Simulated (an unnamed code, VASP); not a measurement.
## Two plane-wave programs on Hf3H8

INCAR

```
SYSTEM = Hf3H8
PREC = Accurate
ENCUT = 520
EDIFF = 1E-7
ISMEAR = 0
SIGMA = 0.1
LREAL = .FALSE.
LASPH = .TRUE.
NELM = 60
ALGO = Fast
ISIF = 2
LWAVE = .FALSE.
LCHARG = .TRUE.
GGA = PE
LELF = .TRUE.
LVHAR = .TRUE.
NBANDS = 30
```

Contents of KPOINTS:

```
Automatic mesh
0
G
  6 6 2
  0 0 0
```

POSCAR

```
Hf3H8
1.0
    3.7225183700      0.0000000000      0.0000000000
   -1.8612591800      3.2237954700      0.0000000000
    0.0000000000      0.0000000000      8.6035261900
Hf H
3 8
Direct
    0.0000000000      0.0000000000      0.8239229200
    0.0000000000      0.0000000000      0.1760770800
    0.0000000000      0.0000000000      0.5000000000
    0.5000000000      0.0000000000      0.5000000000
    0.0000000000      0.5000000000      0.5000000000
    0.5000000000      0.5000000000      0.5000000000
    0.5000000000      0.0000000000      0.0000000000
    0.0000000000      0.5000000000      0.0000000000
    0.5000000000      0.5000000000      0.0000000000
    0.3333333300      0.6666666700      0.5000000000
    0.6666666700      0.3333333300      0.5000000000
```

Input for the unnamed code:

```yaml
crystal:
  lattice:
    - [3.72251837, 0.0, 0.0]
    - [-1.86125918, 3.22379547, 0.0]
    - [0.0, 0.0, 8.60352619]
  atoms:
    - { symbol: Hf, position: [0.0, 0.0, 0.82392292] }
    - { symbol: Hf, position: [0.0, 0.0, 0.17607708] }
    - { symbol: Hf, position: [0.0, 0.0, 0.5] }
    - { symbol: H, position: [0.5, 0.0, 0.5] }
    - { symbol: H, position: [0.0, 0.5, 0.5] }
    - { symbol: H, position: [0.5, 0.5, 0.5] }
    - { symbol: H, position: [0.5, 0.0, 0.0] }
    - { symbol: H, position: [0.0, 0.5, 0.0] }
    - { symbol: H, position: [0.5, 0.5, 0.0] }
    - { symbol: H, position: [0.33333333, 0.66666667, 0.5] }
    - { symbol: H, position: [0.66666667, 0.33333333, 0.5] }
basis:
  ecutwfc: 420
kpoints:
  mp_grid: { grid: [6, 6, 2] }
hamiltonian:
  xc: pbe
scf:
  occupations: { method: gaussian, width: 0.1 }
  lower_state_search: "off"
output:
  forces: true
  stress: true
  eigenvalues: true
```

Alike in both runs: task single point; functional PBE; k mesh 6 × 6 × 2; occupations gaussian, width 0.1 eV; no spin polarisation.

|  | VASP | unnamed code |
| --- | --- | --- |
| version | VASP 6.6.1 | unnamed code |
| potentials or method | VASP PAW PBE potentials, release 64 (Hf_pv, H) | scalar-relativistic, plane waves, PAW |
| plane-wave cutoff (eV) | 520 | 420 |
| valence electrons in the cell | 38 | 86 |

VASP gave:

```
gap on the k mesh at the Fermi level (eV)                     : none
pressure (GPa)                                                : 3.1
traceless stress, the component that is largest in VASP (GPa) : -6.37
rms of the force components (eV/Å)                            : 0.809
```

What did the unnamed code give for the same quantities?

gap on the k mesh at the Fermi level (eV): none; pressure (GPa): 3.7; traceless stress, the component that is largest in VASP (GPa): -6.35; rms of the force components (eV/Å): 0.801.

Atom by atom the forces differ by 0.008 eV/Å (rms over components). A gap of «none» marks a metal or a gap that the smearing closes. VASP's potentials hold 38 valence electrons a cell and the unnamed code's 86, so a difference there can come from the potentials and not from the codes.

The k mesh is coarse, so the values compare programs but aren't converged. Neither program's run includes spin-orbit coupling.

Time and hardware:

- unnamed code: 4.8 s of wall time on 1 thread of an AMD EPYC 7R43 (Zen 3), started by `dft run input.yaml --threads 1 --pin off --max-ram 2560MiB --backend cpu --events-out ev --progress --plain --runs-dir out`.

Each run was timed once on a host shared with other jobs, which can slow it. A run may also have computed things that aren't shown. The unnamed code was a development build. These times show the scale of the cost.
